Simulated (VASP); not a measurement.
TiAl: single point with LDA

TiAl:

```xyz
2
Lattice="2.8757 0.0000 0.0000 0.0000 2.8757 0.0000 0.0000 0.0000 3.7979" Properties=species:S:1:pos:R:3 pbc="T T T"
Ti    0.0000    0.0000    0.0000
Al    1.4378    1.4378    1.8989
```

- Program: VASP 6.6.1
- Task: single point
- Functional: LDA
- Potentials or basis: VASP PAW LDA potentials, release 64 (Ti_sv, Al)
- Cutoff: 520 eV
- k mesh: 16 × 16 × 16
- Occupations: gaussian, width 0.15 eV
- Spin: no spin polarisation

The pressure is -3.2 GPa and the band gap on the k mesh is zero (an odd number of electrons rules out a gap without spin polarisation).

Stress tensor (GPa, compression positive):
```
-5.04  0.00  0.00
 0.00 -5.04  0.00
 0.00  0.00  0.60
```

Levels at points of the mesh, in eV from the Fermi level:
```csv
k point,band 6,band 7,band 8,band 9,band 10,band 11
"(0.00, 0.00, 0.00)",-1.76,-0.94,0.66,2.01,2.01,3.01
"(0.50, 0.00, 0.00)",-4.71,-1.44,-0.28,1.42,2.36,4.30
"(0.50, 0.50, 0.00)",-0.78,-0.78,-0.72,-0.15,-0.15,4.02
"(0.00, 0.00, 0.50)",-5.22,-0.65,1.17,1.43,1.43,3.05
"(0.50, 0.00, 0.50)",-2.76,-1.27,-1.26,1.53,1.77,1.97
"(0.50, 0.50, 0.50)",-2.60,-2.60,1.49,2.30,2.80,4.01
```

It took 6 min on 1 thread of Intel Xeon 8259CL, with other jobs on the host, peak memory 0.29 GiB.

Caveat: the stress differs along the axes, from -5 to 1 GPa.
